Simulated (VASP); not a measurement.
Wanted: the native input for a VASP 6.6.1 run.

```yaml
Task: single point
Functional: PBE0
Potentials_or_basis: VASP PAW PBE potentials, release 64 (Al, Sb, Sr_sv)
Cutoff: 400 eV
k_mesh: 3 × 3 × 1
Occupations: fermi-dirac, width 0.1 eV
Spin: no spin polarisation
Dipole_correction: no
Grid_for_exact_exchange_PRECFOCK: Normal
Further_INCAR_settings: ALGO = Normal; EDIFF = 1e-06; NBANDS = 21
Share_of_exact_exchange: 0.25
```

The system is SrAl2Sb2.

```
Al Sb Sr
1.0
     4.73771    0.00000    0.00000
    -2.36886    4.10298    0.00000
     0.00000    0.00000    7.89283
Al Sb Sr
2 2 1
Direct
  0.33330 0.66670 0.62860
  0.66670 0.33330 0.37140
  0.33330 0.66670 0.25710
  0.66670 0.33330 0.74290
  0.00000 0.00000 0.00000
```

One way to write it, as run:

POSCAR

```
SrAl2Sb2
1.0
    4.7377130000      0.0000000000      0.0000000000
   -2.3688570000      4.1029810000      0.0000000000
    0.0000000000      0.0000000000      7.8928290000
Al Sb Sr
2 2 1
Direct
    0.3333000000      0.6667000000      0.6286000000
    0.6667000000      0.3333000000      0.3714000000
    0.3333000000      0.6667000000      0.2571000000
    0.6667000000      0.3333000000      0.7429000000
    0.0000000000      0.0000000000      0.0000000000
```

INCAR.step1

```
PREC = Accurate
ENCUT = 400
EDIFF = 1E-5
ISMEAR = -1
SIGMA = 0.1
LREAL = False
LASPH = True
NELM = 120
ALGO = Normal
ISIF = 2
LWAVE = True
LCHARG = False
NBANDS = 21
GGA = PE
GGA_COMPAT = False
```

INCAR.step2

```
PREC = Accurate
ENCUT = 400
EDIFF = 1E-6
ISMEAR = -1
SIGMA = 0.1
LREAL = False
LASPH = True
NELM = 120
ALGO = Normal
ISIF = 2
LWAVE = False
LCHARG = False
GGA = PE
LHFCALC = True
AEXX = 0.25
PRECFOCK = Normal
NBANDS = 21
ISTART = 1
GGA_COMPAT = False
```

KPOINTS

```
Automatic mesh
0
Gamma
  3 3 1
```

Potentials or basis: VASP PAW PBE potentials, release 64 (Al, Sb, Sr_sv).

Command:

```bash
$ cat potpaw_PBE.64/Al/POTCAR potpaw_PBE.64/Sb/POTCAR potpaw_PBE.64/Sr_sv/POTCAR > POTCAR
$ cp INCAR.step1 INCAR
$ mpirun -np 1 vasp_std > vasp.out
$ cp INCAR.step2 INCAR
$ mpirun -np 1 vasp_std > vasp.out
```

It gave:

The pressure is -2.8 GPa and the largest force is 1.344 eV/Å. The band gap on the k mesh is zero (bands 13 and 14 overlap by 2.30 eV).

Caveat: the k points lie up to 0.80 Å⁻¹ apart, too coarse for converged energies and pressures of a metal; the PAW data sets were made with another functional, which shifts forces and pressure a little; spin-orbit coupling is left out, which moves the levels of the heavy elements.

It took 11 min on 1 thread of Intel(R) Xeon(R) Processor (Emerald Rapids) (shared host), peak memory 0.24 GiB.
